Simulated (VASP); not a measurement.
# GaSb3 (P-6m2) in VASP: single point with PBE

Aim: the single point of GaSb3 with PBE.

Everything below comes from runs of VASP 6.6.1. Logs are shortened: lines on timing, memory, paths and dates and some standing lists are left out, and cuts for length are marked.

### Step 1. The cell of the first run

It takes space group P-6m2 (No. 187, hexagonal). The conventional cell has a = 3.432 Å, b = 3.432 Å, c = 10.177 Å, α = 90.00°, β = 90.00°, γ = 120.00°. Ga (site symmetry -6m2) has 6 Sb at 3.14 Å and 6 Ga at 3.43 Å within 4.1 Å. Within 4.4 Å of Sb (site symmetry -6m2) lie 12 Sb at 3.31 to 3.43 Å. Sb (site symmetry 3m) has 3 Ga at 3.14 Å and 9 Sb at 3.31 to 3.43 Å within 4.1 Å.

The cell was built from a structure type or drawn by symmetry, and may not be a known phase.

### Step 2. Single point, PBE

File INCAR:

```
SYSTEM = GaSb3
  PREC = Accurate
  ENCUT = 500
  EDIFF = 1E-6
  ISMEAR = 0
  SIGMA = 0.2
  LREAL = .False.
  LASPH = .True.
  NELM = 120
  ALGO = Normal
  ISIF = 2
  LWAVE = .False.
  LCHARG = .False.
  GGA = PE
  NBANDS = 22
  GGA_COMPAT = .False.
```

File KPOINTS:

```
Automatic mesh
0
Gamma
  7 7 2
  0 0 0
```

File POSCAR:

```
GaSb3
1.0
    3.4319961468      0.0000000000      0.0000000000
   -1.7159980734      2.9721958488      0.0000000000
    0.0000000000      0.0000000000     10.1766878688
Ga Sb
1 3
Direct
    0.0000000000      0.0000000000      0.0000000000
    0.0000000000      0.0000000000      0.5000000000
    0.6666666667      0.3333333333      0.2393793225
    0.6666666667      0.3333333333      0.7606206775
```

Potentials or basis: VASP PAW PBE potentials, release 64 (Ga_d, Sb).

Run with:

```
cat potpaw_PBE.64/Ga_d/POTCAR potpaw_PBE.64/Sb/POTCAR > POTCAR
mpirun -np 1 vasp_std > vasp.out
```

OUTCAR:

```text
SYSTEM = GaSb3
   PREC = Accurate
   ENCUT = 500
   EDIFF = 1E-6
   ISMEAR = 0
   LREAL = .False.
   LASPH = .True.
   NELM = 120
   ISIF = 2
   GGA = PE

 ion  position               nearest neighbor table
   1  0.000  0.000  0.000-   3 3.14   4 3.14   3 3.14   4 3.14   3 3.14   4 3.14
   2  0.000  0.000  0.500-   3 3.31   4 3.31   3 3.31   4 3.31   3 3.31   4 3.31
   3  0.667  0.333  0.239-   1 3.14   1 3.14   1 3.14   2 3.31   2 3.31   2 3.31
   4  0.667  0.333  0.761-   1 3.14   1 3.14   1 3.14   2 3.31   2 3.31   2 3.31

  LATTYP: Found a hexagonal cell.
 ALAT       =     3.4319961468
 C/A-ratio  =     2.9652387222

  Lattice vectors:

 A1 = (   3.4319961468,   0.0000000000,   0.0000000000)
 A2 = (  -1.7159980734,   2.9721958488,   0.0000000000)
 A3 = (   0.0000000000,   0.0000000000,  10.1766878688)

Analysis of symmetry for initial positions (statically):
=====================================================================
 Subroutine PRICEL returns:
 Original cell was already a primitive cell.

 Routine SETGRP: Setting up the symmetry group for a
 hexagonal supercell.

 Subroutine GETGRP returns: Found 12 space group operations
 (whereof 12 operations were pure point group operations)
 out of a pool of 24 trial point group operations.

The static configuration has the point symmetry D_3h.

Analysis of symmetry for dynamics (positions and initial velocities):
=====================================================================
 Subroutine PRICEL returns:
 Original cell was already a primitive cell.

 Routine SETGRP: Setting up the symmetry group for a
 hexagonal supercell.

 Subroutine GETGRP returns: Found 12 space group operations
 (whereof 12 operations were pure point group operations)
 out of a pool of 24 trial point group operations.

The dynamic configuration has the point symmetry D_3h.

 Subroutine INISYM returns: Found 12 space group operations
 (whereof 12 operations are pure point group operations),
 and found     1 'primitive' translations

----------------------------------------------------------------------------------------

                                     Primitive cell

  volume of cell :     103.8080

  direct lattice vectors                    reciprocal lattice vectors
     3.431996147  0.000000000  0.000000000     0.291375619  0.168225792  0.000000000
    -1.715998073  2.972195849  0.000000000     0.000000000  0.336451584  0.000000000
     0.000000000  0.000000000 10.176687869     0.000000000  0.000000000  0.098263798

[... 78 lines left out ...]
   EDIFF  = 0.1E-05   stopping-criterion for ELM
   LREAL  =      F    real-space projection
   EDIFFG = 0.1E-04   stopping-criterion for IOM
   NSW    =      0    number of steps for IOM
   IBRION =     -1    ionic relax: 0-MD 1-quasi-New 2-CG
   NFREE  =      0    steps in history (QN), initial steepest desc. (CG)
   ISIF   =      2    stress and relaxation
   ISYM   =      2    0-nonsym 1-usesym 2-fastsym
   POTIM  = 0.5000    time-step for ionic-motion
   TEBEG  =    0.0;   TEEND  =   0.0 temperature during run
   PSTRESS=    0.0 pullay stress
   NELECT =      28.0000    total number of electrons
   NUPDOWN=      -1.0000    fix difference up-down
   EMIN   =  10.00;   EMAX   =-10.00  energy-range for DOS
   EFERMI =   0.00;   METHOD = LEGACY
   ISMEAR =     0;   SIGMA  =   0.20  broadening in eV -4-tet -1-fermi 0-gaus
   EFERMI_NEDOS =   21; number of points for ismear=-14 and -15
   IALGO  =     38    algorithm
   IMIX   =      4    mixing-type and parameters
     AMIX     =   0.40;   BMIX     =  1.00
     AMIX_MAG =   1.60;   BMIX_MAG =  1.00
  volume/ion in A,a.u.               =      25.95       175.13
  Fermi-wavevector in a.u.,A,eV,Ry     =   1.057752  1.998862 15.222740  1.118840
  Thomas-Fermi vector in A             =   2.193037
   LORBIT       =      0    0 simple, 1 ext, 2 COOP (PROOUT), +10 PAW based schemes
   GGA     = PE    functional components
   LHFCALC =     F    Hartree Fock is set to
   AEXX    =    0.0000 exact exchange contribution
   IVDW    =     0    specifies the selected vdW correction
   LEPSILON=     F    determine dielectric tensor
   LRPA    =     F    only Hartree local field effects (RPA)
 non-spin polarized calculation
 Gauss-broadening in eV      SIGMA  =   0.20
  energy-cutoff  :      500.00
  volume of cell :      103.81
 maximum number of plane-waves:      2677
 NGX is ok and might be reduce to    28
   NGX = 13   NGY = 13   NGZ = 37

 number of electron      28.0000012 magnetization

 Free energy of the ion-electron system (eV)
  ---------------------------------------------------
  ext. energy  EPLUGINS =         0.00000000
  ---------------------------------------------------
  free energy    TOTEN  =       -14.46448297 eV

  energy without entropy =      -14.43878963  energy(sigma->0) =      -14.45163630

 E-fermi :   7.5189     XC(G=0): -10.1868

 val. band max:        7.3102755564   @ k =   0.1429   0.1429   0.5000
 cond. band min:       7.6401303053   @ k =   0.4286   0.1429   0.0000
 fundamental gap:      0.3298547488
 Fermi energy:         7.5189228724

 k-point     1 :       0.0000    0.0000    0.0000
  band No.  band energies     occupation
      1      -7.4110      2.00000
      2      -7.3953      2.00000
      3      -7.3953      2.00000
      4      -7.3584      2.00000
      5      -7.3584      2.00000
      6      -5.1278      2.00000
[... 389 lines left out ...]
     21      11.4887      0.00000
     22      13.8357      0.00000

------------------------ aborting loop because EDIFF is reached ----------------------------------------

  FORCE on cell =-STRESS in cart. coord.  units (eV):
  Direction    XX          YY          ZZ          XY          YZ          ZX
  --------------------------------------------------------------------------------------
  -------------------------------------------------------------------------------------
  Total       -0.1907446     -0.1907446     -0.5190021      0.0000000      0.0000000      0.0000000
  in kB       -2.9439611     -2.9439611     -8.0103047      0.0000000      0.0000000      0.0000000
  external PRESSURE =      -4.6327423 kB  Pullay stress =       0.0000000 kB

 VOLUME and BASIS-vectors are now :
 -----------------------------------------------------------------------------
  energy-cutoff  :      500.00
  volume of cell :      103.81
      direct lattice vectors                 reciprocal lattice vectors
     3.431996147  0.000000000  0.000000000     0.291375619  0.168225792  0.000000000
    -1.715998073  2.972195849  0.000000000     0.000000000  0.336451584  0.000000000
     0.000000000  0.000000000 10.176687869     0.000000000  0.000000000  0.098263798

 POSITION                                       TOTAL-FORCE (eV/Angst)
 -----------------------------------------------------------------------------------
      0.00000      0.00000      0.00000        -0.000000      0.000000      0.000000
      0.00000      0.00000      5.08834        -0.000000      0.000000      0.000000
      1.71600      0.99073      2.43609         0.000000     -0.000000      0.026663
      1.71600      0.99073      7.74060         0.000000      0.000000     -0.026663
 -----------------------------------------------------------------------------------
    total drift:                               -0.000000      0.000000     -0.000000

  FREE ENERGIE OF THE ION-ELECTRON SYSTEM (eV)
  ---------------------------------------------------
  free  energy   TOTEN  =       -14.4644829742 eV

  energy  without entropy=      -14.4387896316  energy(sigma->0) =      -14.45163630
```

It took 44 s on 1 thread of AMD EPYC 7R43 (Zen 3), shared host; peak memory 0.2 GiB.

What came out:

| Quantity | Value |
| --- | --- |
| Free energy | -14.4645 eV |
| Pressure | -0.5 GPa |
| Largest force | 0.027 eV/Å |
| Band gap on the k mesh | zero (bands 14 and 15 overlap by 5.23 eV) |

Forces on the atoms (eV/Å):
```
Ga   0.000  0.000  0.000
Sb   0.000  0.000  0.000
Sb   0.000  0.000  0.027
Sb   0.000  0.000 -0.027
```

Stress tensor (GPa, compression positive):
```
-0.29  0.00  0.00
 0.00 -0.29  0.00
 0.00  0.00 -0.80
```

Levels at points of the mesh, in eV from the Fermi level:
| k point | band 10 | band 11 | band 12 | band 13 | band 14 | band 15 | band 16 | band 17 | band 18 | band 19 |
| --- | --- | --- | --- | --- | --- | --- | --- | --- | --- | --- |
| (0.00, 0.00, 0.00) | -5.10 | 1.22 | 1.40 | 3.12 | 3.12 | 3.96 | 3.96 | 4.38 | 4.38 | 6.64 |
| (0.00, 0.00, 0.50) | -2.54 | -2.47 | 3.19 | 3.19 | 3.73 | 3.73 | 4.54 | 4.54 | 4.65 | 6.38 |

Caveat: spin-orbit coupling is left out, which moves the levels of the heavy elements.
